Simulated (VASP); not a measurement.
Here is a VASP 6.6.1 calculation.

Contents of INCAR:

```
SYSTEM = DyGaH4
  PREC = Accurate
  ENCUT = 600
  EDIFF = 1E-7
  ISMEAR = 0
  SIGMA = 0.1
  LREAL = .False.
  LASPH = .True.
  NELM = 200
  ALGO = Normal
  ISIF = 3
  LWAVE = .False.
  LCHARG = .False.
  GGA = PE
  IBRION = 2
  NSW = 90
  EDIFFG = -0.04
  GGA_COMPAT = .False.
  NELMIN = 4
  LMAXMIX = 6
```

Contents of KPOINTS:

```
Automatic mesh
0
Gamma
  6 6 6
  0 0 0
```

The input POSCAR:

```
DyGaH4
1.0
    0.0000000000      3.1282543846      3.1282543846
    3.1282543846      0.0000000000      3.1282543846
    3.1282543846      3.1282543846      0.0000000000
Dy Ga H
1 1 4
Direct
    0.7500000000      0.7500000000      0.7500000000
    0.5000000000      0.5000000000      0.5000000000
    0.6401121844      0.1199626052      0.1199626052
    0.1199626052      0.6401121844      0.1199626052
    0.1199626052      0.1199626052      0.1199626052
    0.1199626052      0.1199626052      0.6401121844
```

Potentials or basis: VASP PAW PBE potentials, release 64 (Dy, Ga_d, H).

Command:

```console
$ cat potpaw_PBE.64/Dy/POTCAR potpaw_PBE.64/Ga_d/POTCAR potpaw_PBE.64/H/POTCAR > POTCAR
$ mpirun -np 1 vasp_std > vasp.out
```

Q: Predict the space group after relaxing (to 0.1 Å).

A: F-43m (No. 216).

Q: Predict the band gap on the k mesh.

A: Zero (an odd number of electrons rules out a gap without spin polarisation).

Q: What does it give for the relaxed cell?

A: a = 4.317 Å, b = 4.317 Å, c = 4.317 Å, α = 60.00°, β = 60.00°, γ = 60.00°.

Q: Estimate the relaxed volume.

A: 9.48 Å³/atom.

Forces in eV/Å, atoms in the order of the input:
```
Dy   0.000  0.000  0.000
Ga   0.000  0.000  0.000
H   -0.019  0.019  0.019
H    0.019 -0.019  0.019
H   -0.019 -0.019 -0.019
H    0.019  0.019 -0.019
```

Caveat: spin-orbit coupling is left out, which moves the levels of the heavy elements; an odd number of electrons without spin polarisation forces a metal; a magnetic or distorted state may lie lower; semilocal functionals describe open f shells poorly, which spoils levels, moments and volumes. Spin polarisation is off, so any magnetic state and its effect on volume and gap are missing.

The PBE cell relaxation behind this (6 atoms in its input) needed 12 min of wall time on one MPI rank of Intel Xeon 8481C. The host was shared, so the time is rough.
